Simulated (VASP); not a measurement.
# Cd4O3 (P-62m) in VASP: relaxation of cell and atoms with PBE

Aim: the relaxation of cell and atoms of Cd4O3 with PBE.

All numbers are computed with VASP 6.6.1; they aren't measurements. Logs are shortened: lines on timing, memory, paths and dates and some standing lists are left out, and cuts for length are marked.

**1. The cell of the first run**

It takes space group P-62m (No. 189, hexagonal). The conventional cell has a = 4.531 Å, b = 4.531 Å, c = 6.831 Å, α = 90.00°, β = 90.00°, γ = 120.00°. Cd (site symmetry 3) has 3 O at 1.99 Å and 3 Cd at 2.62 Å within 2.7 Å. Within 2.6 Å of O (site symmetry m2m) lie 4 Cd at 1.99 Å and 4 O at 2.37 Å.

The cell was generated, and may not be a known phase.

**2. Relaxation of cell and atoms, PBE**

The input, INCAR:

```
SYSTEM = Cd4O3
PREC = Accurate
ENCUT = 700
EDIFF = 1E-7
ISMEAR = 0
SIGMA = 0.2
LREAL = .False.
LASPH = .True.
NELM = 120
ALGO = Normal
ISIF = 3
LWAVE = .False.
LCHARG = .False.
GGA = PE
IBRION = 2
NSW = 36
EDIFFG = -0.08
GGA_COMPAT = .False.
NELMIN = 4
```

The input, KPOINTS:

```
Automatic mesh
0
Gamma
  4 4 3
  0 0 0
```

The input, POSCAR:

```
Cd4O3
1.0
    4.5308724400      0.0000000000      0.0000000000
   -2.2654362200      3.9238506400      0.0000000000
    0.0000000000      0.0000000000      6.8313136900
Cd O
4 3
Direct
    0.3333333300      0.6666666700      0.2116438900
    0.3333333300      0.6666666700      0.7883561100
    0.6666666700      0.3333333300      0.7883561100
    0.6666666700      0.3333333300      0.2116438900
    0.4114475400      0.0000000000      0.0000000000
    0.0000000000      0.4114475400      0.0000000000
    0.5885524600      0.5885524600      0.0000000000
```

Potentials or basis: VASP PAW PBE potentials, release 64 (Cd_sv_GW, O).

Run with:

```sh
$ cat potpaw_PBE.64/Cd_sv_GW/POTCAR potpaw_PBE.64/O/POTCAR > POTCAR
$ mpirun -np 1 vasp_std > vasp.out
```

OUTCAR:

```text
SYSTEM = Cd4O3
   PREC = Accurate
   ENCUT = 700
   EDIFF = 1E-7
   ISMEAR = 0
   LREAL = .False.
   LASPH = .True.
   NELM = 120
   ISIF = 3
   GGA = PE
   IBRION = 2
   NSW = 36
   EDIFFG = -0.08
   NELMIN = 4

 ion  position               nearest neighbor table
   1  0.333  0.667  0.212-   5 1.99   6 1.99   7 1.99   4 2.62   4 2.62   4 2.62
   2  0.333  0.667  0.788-   5 1.99   6 1.99   7 1.99   3 2.62   3 2.62   3 2.62
   3  0.667  0.333  0.788-   6 1.99   5 1.99   7 1.99   2 2.62   2 2.62   2 2.62
   4  0.667  0.333  0.212-   6 1.99   5 1.99   7 1.99   1 2.62   1 2.62   1 2.62
   5  0.411  0.000  0.000-   1 1.99   2 1.99   3 1.99   4 1.99
   6  0.000  0.411  0.000-   3 1.99   4 1.99   1 1.99   2 1.99
   7  0.589  0.589  0.000-   1 1.99   2 1.99   3 1.99   4 1.99

  LATTYP: Found a hexagonal cell.
 ALAT       =     4.5308724400
 C/A-ratio  =     1.5077258917

  Lattice vectors:

 A1 = (   4.5308724400,   0.0000000000,   0.0000000000)
 A2 = (  -2.2654362200,   3.9238506400,   0.0000000000)
 A3 = (   0.0000000000,   0.0000000000,   6.8313136900)

Analysis of symmetry for initial positions (statically):
=====================================================================
 Subroutine PRICEL returns:
 Original cell was already a primitive cell.

 Routine SETGRP: Setting up the symmetry group for a
 hexagonal supercell.

 Subroutine GETGRP returns: Found 12 space group operations
 (whereof 12 operations were pure point group operations)
 out of a pool of 24 trial point group operations.

The static configuration has the point symmetry D_3h.

Analysis of symmetry for dynamics (positions and initial velocities):
=====================================================================
 Subroutine PRICEL returns:
 Original cell was already a primitive cell.

 Routine SETGRP: Setting up the symmetry group for a
 hexagonal supercell.

 Subroutine GETGRP returns: Found 12 space group operations
 (whereof 12 operations were pure point group operations)
 out of a pool of 24 trial point group operations.

The dynamic configuration has the point symmetry D_3h.

 Subroutine INISYM returns: Found 12 space group operations
 (whereof 12 operations are pure point group operations),
 and found     1 'primitive' translations

----------------------------------------------------------------------------------------

                                     Primitive cell

  volume of cell :     121.4503

  direct lattice vectors                    reciprocal lattice vectors
     4.530872440  0.000000000  0.000000000     0.220708045  0.127425849  0.000000000
    -2.265436220  3.923850640  0.000000000     0.000000000  0.254851698  0.000000000
     0.000000000  0.000000000  6.831313690     0.000000000  0.000000000  0.146384729

  length of vectors
     4.530872440  4.530872445  6.831313690     0.254851699  0.254851698  0.146384729

  position of ions in fractional coordinates (direct lattice)
     0.333333330  0.666666670  0.211643890
     0.333333330  0.666666670  0.788356110
     0.666666670  0.333333330  0.788356110
     0.666666670  0.333333330  0.211643890
     0.411447540  0.000000000  0.000000000
     0.000000000  0.411447540  0.000000000
     0.588552460  0.588552460  0.000000000

  ion indices of the primitive-cell ions
   primitive index   ion index
                 1           1
                 2           2
                 3           3
                 4           4
                 5           5
                 6           6
                 7           7

----------------------------------------------------------------------------------------

 KPOINTS: Automatic mesh

Automatic generation of k-mesh.
 Grid dimensions read from file:
 generate k-points for:    4    4    3

 Generating k-lattice:

  Cartesian coordinates                     Fractional coordinates (reciprocal lattice)
     0.055177011  0.031856462  0.000000000     0.250000000  0.000000000  0.000000000
     0.000000000  0.063712925  0.000000000     0.000000000  0.250000000  0.000000000
     0.000000000  0.000000000  0.048794910     0.000000000  0.000000000  0.333333333

  Length of vectors
     0.063712925  0.063712925  0.048794910

  Shift w.r.t. Gamma in fractional coordinates (k-lattice)
     0.000000000  0.000000000  0.000000000

 Subroutine IBZKPT returns following result:
 ===========================================

 Found      8 irreducible k-points:

 Following reciprocal coordinates:
            Coordinates               Weight
  0.000000  0.000000  0.000000      1.000000
  0.250000 -0.000000  0.000000      6.000000
  0.500000 -0.000000  0.000000      3.000000
  0.250000  0.250000  0.000000      6.000000
  0.000000  0.000000  0.333333      2.000000
  0.250000 -0.000000  0.333333     12.000000
  0.500000 -0.000000  0.333333      6.000000
  0.250000  0.250000  0.333333     12.000000
   k-points           NKPTS =      8   k-points in BZ     NKDIM =      8   number of bands    NBANDS=     58
   number of dos      NEDOS =    301   number of ions     NIONS =      7
   total plane-waves  NPLWV =  96000
   dimension x,y,z NGX =    40 NGY =   40 NGZ =   60
   dimension x,y,z NGXF=    80 NGYF=   80 NGZF=  120
   ions per type =               4   3
   NGX,Y,Z   is equivalent  to a cutoff of  14.68, 14.68, 14.60 a.u.
   NGXF,Y,Z  is equivalent  to a cutoff of  29.35, 29.35, 29.20 a.u.
 SYSTEM =  Cd4O3
   PREC   = accura    normal or accurate (medium, high low for compatibility)
   ISTART =      0    job   : 0-new  1-cont  2-samecut
   ICHARG =      2    charge: 1-file 2-atom 10-const
   ISPIN  =      1    spin polarized calculation?
   LNONCOLLINEAR =      F non collinear calculations
   LSORBIT =      F    spin-orbit coupling
   LASPH  =      T    aspherical Exc in radial PAW
   ENCUT  =  700.0 eV  51.45 Ry    7.17 a.u.   9.77  9.77 14.74*2*pi/ulx,y,z
   NELM   =    120;   NELMIN=  4; NELMDL= -5     # of ELM steps
   EDIFF  = 0.1E-06   stopping-criterion for ELM
   LREAL  =      F    real-space projection
   EDIFFG = -.8E-01   stopping-criterion for IOM
   NSW    =     36    number of steps for IOM
   IBRION =      2    ionic relax: 0-MD 1-quasi-New 2-CG
   NFREE  =      1    steps in history (QN), initial steepest desc. (CG)
   ISIF   =      3    stress and relaxation
   ISYM   =      2    0-nonsym 1-usesym 2-fastsym
   POTIM  = 0.5000    time-step for ionic-motion
   TEBEG  =    0.0;   TEEND  =   0.0 temperature during run
   PSTRESS=    0.0 pullay stress
   NELECT =      98.0000    total number of electrons
   NUPDOWN=      -1.0000    fix difference up-down
   EMIN   =  10.00;   EMAX   =-10.00  energy-range for DOS
   EFERMI =   0.00;   METHOD = LEGACY
   ISMEAR =     0;   SIGMA  =   0.20  broadening in eV -4-tet -1-fermi 0-gaus
   EFERMI_NEDOS =   21; number of points for ismear=-14 and -15
   IALGO  =     38    algorithm
   IMIX   =      4    mixing-type and parameters
     AMIX     =   0.40;   BMIX     =  1.00
     AMIX_MAG =   1.60;   BMIX_MAG =  1.00
  volume/ion in A,a.u.               =      17.35       117.08
  Fermi-wavevector in a.u.,A,eV,Ry     =   1.524114  2.880157 31.605277  2.322922
  Thomas-Fermi vector in A             =   2.632465
   LORBIT       =      0    0 simple, 1 ext, 2 COOP (PROOUT), +10 PAW based schemes
   GGA     = PE    functional components
   LHFCALC =     F    Hartree Fock is set to
   AEXX    =    0.0000 exact exchange contribution
   IVDW    =     0    specifies the selected vdW correction
   LEPSILON=     F    determine dielectric tensor
   LRPA    =     F    only Hartree local field effects (RPA)
 conjugate gradient relaxation of ions
 non-spin polarized calculation
 Gauss-broadening in eV      SIGMA  =   0.20
  energy-cutoff  :      700.00
  volume of cell :      121.45
 maximum number of plane-waves:      5118
 NGX is ok and might be reduce to    40

--------------------------------------- Ionic step        1  -------------------------------------------

 number of electron      97.9999990 magnetization

 Free energy of the ion-electron system (eV)
  ---------------------------------------------------
  ext. energy  EPLUGINS =         0.00000000
  ---------------------------------------------------
  free energy    TOTEN  =       -11.89966580 eV

  energy without entropy =      -11.80293801  energy(sigma->0) =      -11.85130191

 E-fermi :   4.0222     XC(G=0): -10.1164

 val. band max:        4.0024017913   @ k =   0.2500  -0.0000   0.3333
 cond. band min:       4.0260112507   @ k =   0.5000  -0.0000   0.3333
 fundamental gap:      0.0236094594
 Fermi energy:         4.0221834666

 k-point     1 :       0.0000    0.0000    0.0000
  band No.  band energies     occupation
      1     -98.2157      2.00000
      2     -98.2138      2.00000
      3     -98.1930      2.00000
      4     -98.1912      2.00000
      5     -59.3808      2.00000
      6     -59.3808      2.00000
[... 515 lines left out ...]
  energy  without entropy=      -11.8029380128  energy(sigma->0) =      -11.85130191

--------------------------------------- Ionic step        2  -------------------------------------------

 number of electron      97.9999948 magnetization

 E-fermi :  -0.6895     XC(G=0):  -7.3187

 val. band max:       -0.6917013440   @ k =   0.2500   0.2500   0.3333
 cond. band min:      -0.6551899092   @ k =   0.2500   0.2500   0.3333
 fundamental gap:      0.0365114348
 Fermi energy:        -0.6895006360

 k-point     1 :       0.0000    0.0000    0.0000
  band No.  band energies     occupation
      1    -102.5625      2.00000
      2    -102.5622      2.00000
      3    -102.5616      2.00000
      4    -102.5612      2.00000
      5     -63.6602      2.00000
      6     -63.6602      2.00000
[... 552 lines left out ...]
  FREE ENERGIE OF THE ION-ELECTRON SYSTEM (eV)
  ---------------------------------------------------
  free  energy   TOTEN  =       -17.2820524541 eV

  energy  without entropy=      -17.1315445593  energy(sigma->0) =      -17.20679851

[... ionic steps 4 to 19 ...]

--------------------------------------- Ionic step       20  -------------------------------------------

 number of electron      98.0000039 magnetization

------------------------ aborting loop because EDIFF is reached ----------------------------------------

  FORCE on cell =-STRESS in cart. coord.  units (eV):
  Direction    XX          YY          ZZ          XY          YZ          ZX
  --------------------------------------------------------------------------------------
  -------------------------------------------------------------------------------------
  Total       -0.0040397     -0.0040397     -0.5341803      0.0000000      0.0000000      0.0000000
  in kB       -0.0426609     -0.0426609     -5.6412002      0.0000000      0.0000000      0.0000000
  external PRESSURE =      -1.9088407 kB  Pullay stress =       0.0000000 kB
[... 67 lines left out ...]
  energy  without entropy=      -20.3347810243  energy(sigma->0) =      -20.37559145

--------------------------------------- Ionic step       22  -------------------------------------------

 number of electron      98.0000059 magnetization

 Free energy of the ion-electron system (eV)
  ---------------------------------------------------
  ext. energy  EPLUGINS =         0.00000000
  ---------------------------------------------------
  free energy    TOTEN  =       -20.41854470 eV

  energy without entropy =      -20.33718875  energy(sigma->0) =      -20.37786672

 E-fermi :   1.5368     XC(G=0):  -9.0563

 val. band max:        1.4876164006   @ k =   0.0000   0.0000   0.3333
 cond. band min:       1.9163628424   @ k =   0.2500   0.2500   0.3333
 fundamental gap:      0.4287464419
 Fermi energy:         1.5367665017

 k-point     1 :       0.0000    0.0000    0.0000
  band No.  band energies     occupation
      1     -99.8081      2.00000
      2     -99.8068      2.00000
      3     -99.8036      2.00000
      4     -99.8023      2.00000
      5     -60.9170      2.00000
      6     -60.9148      2.00000
[... 511 lines left out ...]
  FREE ENERGIE OF THE ION-ELECTRON SYSTEM (eV)
  ---------------------------------------------------
  free  energy   TOTEN  =       -20.4185446952 eV

  energy  without entropy=      -20.3371887523  energy(sigma->0) =      -20.37786672

 reached required accuracy - stopping structural energy minimisation
```

Run time: 45 min. Hardware: 1 thread of Intel Xeon Platinum 8488C (Sapphire Rapids), shared host; peak memory 0.35 GiB.

What came out:

* Free energy: -20.4185 eV
* Relaxed volume: 21.48 Å³/atom
* Relaxed cell: a = 5.531 Å, b = 5.531 Å, c = 5.675 Å, α = 90.00°, β = 90.00°, γ = 120.00°
* Space group after relaxing (to 0.1 Å): P-62m (No. 189)
* Energy gained by relaxing: 1217.0 meV/atom
* Ionic steps: 22
* Pressure after relaxing: -0.1 GPa
* Largest force after relaxing: 0.073 eV/Å
* Band gap on the k mesh: zero (bands 49 and 50 overlap by 0.17 eV)

Forces in eV/Å, atoms in the order of the input:
```
Cd   0.000  0.000 -0.073
Cd   0.000  0.000  0.073
Cd   0.000  0.000  0.073
Cd   0.000  0.000 -0.073
O    0.024  0.000  0.000
O   -0.012  0.021  0.000
O   -0.012 -0.021  0.000
```

Stress tensor (GPa, compression positive):
```
-0.18  0.00  0.00
 0.00 -0.18  0.00
 0.00  0.00  0.04
```

Step by step:
```
step  energy change (eV)  largest force (eV/Å)  pressure (GPa)  volume (Å³)
   1              0.0000                6.3687           47.63       121.45
   2             -0.2882                1.9421           -9.35       236.48
   3             -5.3824                1.2420           -2.11       161.63
   4             -5.4387                1.0641           -0.82       158.63
   5             -5.4615                0.8403            0.81       155.33
   6             -6.8328                0.5421           -0.71       161.46
   7             -7.8782                1.6480            0.57       170.35
   8             -7.9735                0.8867           -0.33       168.83
   9             -7.9753                0.9497           -0.26       169.00
  10             -8.1444                0.4997           -2.25       169.14
  11             -8.2236                0.4695           -4.60       169.14
  12             -8.2294                0.3871           -4.05       169.17
  13             -8.3163                0.3627           -3.57       165.81
  14             -8.4021                0.3115           -2.31       159.62
  15             -8.4029                0.3040           -2.09       158.78
  16             -8.4455                0.2127           -1.36       156.91
  17             -8.4810                0.4320            0.47       152.88
  18             -8.5026                0.3147            0.18       152.38
  19             -8.5133                0.1430           -0.21       151.66
  20             -8.5134                0.1563           -0.19       151.71
  21             -8.5167                0.1036           -0.18       151.37
  22             -8.5189                0.0733           -0.10       150.35
```

Final structure:
```
Cd O
1.0
     5.53116    0.00000    0.00000
    -2.76558    4.79012    0.00000
     0.00000    0.00000    5.67461
Cd O
4 3
Direct
  0.33333 0.66667 0.25461
  0.33333 0.66667 0.74539
  0.66667 0.33333 0.74539
  0.66667 0.33333 0.25461
  0.38644 0.00000 0.00000
  0.00000 0.38645 0.00000
  0.61355 0.61355 0.00000
```

Caveat: the k points lie up to 0.37 Å⁻¹ apart in the final cell; the volume moved by over 15 % at a fixed basis, so the end points are rough; semilocal functionals underestimate gaps, and a narrow one can read as zero; the relaxation stopped at a loose force limit of 0.08 eV/Å, so its end isn't a converged minimum.

The gap in the log of VASP goes by the Fermi energy; the results here count the filled bands.